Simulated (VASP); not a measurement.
# WSeS in VASP: single point with PBEsol

Aim: the single point of WSeS with PBEsol.

Everything below comes from runs of VASP 6.6.1. Logs are shortened: lines on timing, memory, paths and dates and some standing lists are left out, and cuts for length are marked.

## 1. The cell of the first run

The cell holds a slab with vacuum, 3 atoms: a = 3.225 Å, b = 3.225 Å, c = 26.380 Å, α = 90.00°, β = 90.00°, γ = 120.00°.

## 2. Single point, PBEsol

INCAR

```
SYSTEM = WSeS
ALGO = Normal
DIPOL = 0.5 0.5 0.350
EDIFF = 1E-6
ENCUT = 400
GGA = PS
GGA_COMPAT = .FALSE.
IDIPOL = 3
ISIF = 2
ISMEAR = 0
LASPH = .TRUE.
LCHARG = .TRUE.
LDIPOL = .TRUE.
LELF = .TRUE.
LREAL = .FALSE.
LVACPOTAV = .TRUE.
LVHAR = .TRUE.
LWAVE = .FALSE.
NBANDS = 20
NELM = 120
NELMDL = -8
PREC = Accurate
SIGMA = 0.04
```

KPOINTS

```
k-points
0
G
  12 12 1
  0 0 0
```

POSCAR

```
WSeS
1.0
    3.2245894061      0.0000000000      0.0000000000
   -1.6122947030      2.7925763424      0.0000000000
    0.0000000000      0.0000000000     26.3800000000
S W Se
1 1 1
Direct
    0.6666666667      0.3333333333      0.2897653979
    0.3333333333      0.6666666667      0.3476516585
    0.6666666667      0.3333333333      0.4120850832
```

Potentials or basis: VASP PAW PBE potentials, release 64 (S, W_sv, Se).

Command:

```console
$ cat potpaw_PBE.64/S/POTCAR potpaw_PBE.64/W_sv/POTCAR potpaw_PBE.64/Se/POTCAR > POTCAR
$ mpirun -np 1 vasp_std > vasp.out
```

OUTCAR:

```text
SYSTEM = WSeS
   EDIFF = 1E-6
   ENCUT = 400
   GGA = PS
   ISIF = 2
   ISMEAR = 0
   LASPH = .TRUE.
   LREAL = .FALSE.
   NELM = 120
   NELMDL = -8
   PREC = Accurate

 ion  position               nearest neighbor table
   1  0.667  0.333  0.290-   2 2.41   2 2.41   2 2.41
   2  0.333  0.667  0.348-   1 2.41   1 2.41   1 2.41   3 2.52   3 2.52   3 2.52
   3  0.667  0.333  0.412-   2 2.52   2 2.52   2 2.52

  LATTYP: Found a hexagonal cell.
 ALAT       =     3.2245894061
 C/A-ratio  =     8.1808865185

  Lattice vectors:

 A1 = (   3.2245894061,   0.0000000000,   0.0000000000)
 A2 = (  -1.6122947030,   2.7925763424,   0.0000000000)
 A3 = (   0.0000000000,   0.0000000000,  26.3800000000)

Analysis of symmetry for initial positions (statically):
=====================================================================
 Subroutine PRICEL returns:
 Original cell was already a primitive cell.

 Routine SETGRP: Setting up the symmetry group for a
 hexagonal supercell.

 Subroutine GETGRP returns: Found  6 space group operations
 (whereof  6 operations were pure point group operations)
 out of a pool of 24 trial point group operations.

The static configuration has the point symmetry C_3v.

Analysis of symmetry for dynamics (positions and initial velocities):
=====================================================================
 Subroutine PRICEL returns:
 Original cell was already a primitive cell.

 Routine SETGRP: Setting up the symmetry group for a
 hexagonal supercell.

 Subroutine GETGRP returns: Found  6 space group operations
 (whereof  6 operations were pure point group operations)
 out of a pool of 24 trial point group operations.

The dynamic configuration has the point symmetry C_3v.

 Subroutine INISYM returns: Found  6 space group operations
 (whereof  6 operations are pure point group operations),
 and found     1 'primitive' translations

----------------------------------------------------------------------------------------

                                     Primitive cell

  volume of cell :     237.5496

  direct lattice vectors                    reciprocal lattice vectors
     3.224589406  0.000000000  0.000000000     0.310117002  0.179046135  0.000000000
    -1.612294703  2.792576342  0.000000000     0.000000000  0.358092269  0.000000000
     0.000000000  0.000000000 26.380000000     0.000000000  0.000000000  0.037907506

  length of vectors
     3.224589406  3.224589406 26.380000000     0.358092269  0.358092269  0.037907506

[... 79 lines left out ...]
   NSW    =      0    number of steps for IOM
   IBRION =     -1    ionic relax: 0-MD 1-quasi-New 2-CG
   NFREE  =      0    steps in history (QN), initial steepest desc. (CG)
   ISIF   =      2    stress and relaxation
   ISYM   =      2    0-nonsym 1-usesym 2-fastsym
   POTIM  = 0.5000    time-step for ionic-motion
   TEBEG  =    0.0;   TEEND  =   0.0 temperature during run
   PSTRESS=    0.0 pullay stress
   NELECT =      26.0000    total number of electrons
   NUPDOWN=      -1.0000    fix difference up-down
   EMIN   =  10.00;   EMAX   =-10.00  energy-range for DOS
   EFERMI =   0.00;   METHOD = LEGACY
   ISMEAR =     0;   SIGMA  =   0.04  broadening in eV -4-tet -1-fermi 0-gaus
   EFERMI_NEDOS =   21; number of points for ismear=-14 and -15
   IALGO  =     38    algorithm
   IMIX   =      4    mixing-type and parameters
     AMIX     =   0.40;   BMIX     =  1.00
     AMIX_MAG =   1.60;   BMIX_MAG =  1.00
  volume/ion in A,a.u.               =      79.18       534.35
  Fermi-wavevector in a.u.,A,eV,Ry     =   0.783095  1.479835  8.343609  0.613238
  Thomas-Fermi vector in A             =   1.886953
   LORBIT       =      0    0 simple, 1 ext, 2 COOP (PROOUT), +10 PAW based schemes
   GGA     = PS    functional components
   LHFCALC =     F    Hartree Fock is set to
   AEXX    =    0.0000 exact exchange contribution
   IVDW    =     0    specifies the selected vdW correction
   LEPSILON=     F    determine dielectric tensor
   LRPA    =     F    only Hartree local field effects (RPA)
 non-spin polarized calculation
 Gauss-broadening in eV      SIGMA  =   0.04
  energy-cutoff  :      400.00
  volume of cell :      237.55
 maximum number of plane-waves:      4356
 NGX is ok and might be reduce to    24
   NGX = 11   NGY = 11   NGZ = 87

 dipolmoment           0.000000      0.000000      0.000017 electrons x Angstroem

 number of electron      26.0000005 magnetization

 dipolmoment           0.000000      0.000000     -0.033530 electrons x Angstroem

 Free energy of the ion-electron system (eV)
  ---------------------------------------------------
  ext. energy  EPLUGINS =         0.00000000
  ---------------------------------------------------
  free energy    TOTEN  =       -24.21066646 eV

  energy without entropy =      -24.21066646  energy(sigma->0) =      -24.21066646

 E-fermi :  -2.3665     XC(G=0):  -3.0084

 val. band max:       -2.6664506759   @ k =   0.3333   0.3333   0.0000
 cond. band min:      -0.9113677588   @ k =   0.3333   0.3333   0.0000
 fundamental gap:      1.7550829171
 Fermi energy:        -2.3664973295

 k-point     1 :       0.0000    0.0000    0.0000
  band No.  band energies     occupation
      1     -76.5788      2.00000
      2     -40.8390      2.00000
      3     -40.6832      2.00000
      4     -40.6832      2.00000
      5     -17.5329      2.00000
      6     -15.9568      2.00000
[... 426 lines left out ...]
     19       4.1800      0.00000
     20       6.5024      0.00000

------------------------ aborting loop because EDIFF is reached ----------------------------------------

  FORCE on cell =-STRESS in cart. coord.  units (eV):
  Direction    XX          YY          ZZ          XY          YZ          ZX
  --------------------------------------------------------------------------------------
  -------------------------------------------------------------------------------------
  Total       -0.4310520     -0.4310520      0.1034740     -0.0000000      0.0000000      0.0000000
  in kB       -2.9072738     -2.9072738      0.6978909     -0.0000000      0.0000000      0.0000000
  external PRESSURE =      -1.7055522 kB  Pullay stress =       0.0000000 kB

 VOLUME and BASIS-vectors are now :
 -----------------------------------------------------------------------------
  energy-cutoff  :      400.00
  volume of cell :      237.55
      direct lattice vectors                 reciprocal lattice vectors
     3.224589406  0.000000000  0.000000000     0.310117002  0.179046135  0.000000000
    -1.612294703  2.792576342  0.000000000     0.000000000  0.358092269  0.000000000
     0.000000000  0.000000000 26.380000000     0.000000000  0.000000000  0.037907506

 POSITION                                       TOTAL-FORCE (eV/Angst)
 -----------------------------------------------------------------------------------
      1.61229      0.93086      7.64401         0.000000      0.000000     -0.020416
     -0.00000      1.86172      9.17105        -0.000000      0.000000     -0.036985
      1.61229      0.93086     10.87080        -0.000000     -0.000000      0.057401
 -----------------------------------------------------------------------------------
    total drift:                                0.000000      0.000000     -0.000120

  FREE ENERGIE OF THE ION-ELECTRON SYSTEM (eV)
  ---------------------------------------------------
  free  energy   TOTEN  =       -24.2106664643 eV

  energy  without entropy=      -24.2106664643  energy(sigma->0) =      -24.21066646

 vacuum level on the upper side and lower side of the slab         2.466         3.140
```

OSZICAR:

```text
N       E                     dE             d eps       ncg     rms          rms(c)
DAV:   1     0.159150260742E+03    0.15915E+03   -0.11940E+04   920   0.817E+02
DAV:   2    -0.111444785504E+02   -0.17029E+03   -0.16625E+03  1028   0.212E+02
DAV:   3    -0.251819950789E+02   -0.14038E+02   -0.13975E+02  1080   0.610E+01
[... 19 lines left out ...]
DAV:  23    -0.242106505052E+02   -0.92364E-05   -0.35908E-07   824   0.211E-03    0.104E-03
DAV:  24    -0.242106616322E+02   -0.11127E-04   -0.34466E-07   728   0.147E-03    0.581E-04
DAV:  25    -0.242106643145E+02   -0.26823E-05   -0.48317E-08   716   0.591E-04    0.274E-04
DAV:  26    -0.242106660634E+02   -0.17490E-05   -0.43931E-08   668   0.500E-04    0.206E-04
DAV:  27    -0.242106664643E+02   -0.40083E-06   -0.89485E-09   588   0.236E-04
   1 F= -.24210666E+02 E0= -.24210666E+02  d E =-.118764E-27
```

It took 2.8 min on 1 thread of Intel Xeon 8481C, shared host; peak memory 0.34 GiB.

What came out:

```yaml
Free_energy: -24.2107 eV
Largest_force: 0.057 eV/Å
Band_gap_on_the_k_mesh: 1.76 eV
```

Forces on the atoms (eV/Å):
```
S    0.000  0.000 -0.020
W    0.000  0.000 -0.037
Se   0.000  0.000  0.057
```

Caveat: the PAW data sets were made with another functional, which shifts forces and pressure a little; spin-orbit coupling is left out, which moves the levels of the heavy elements.
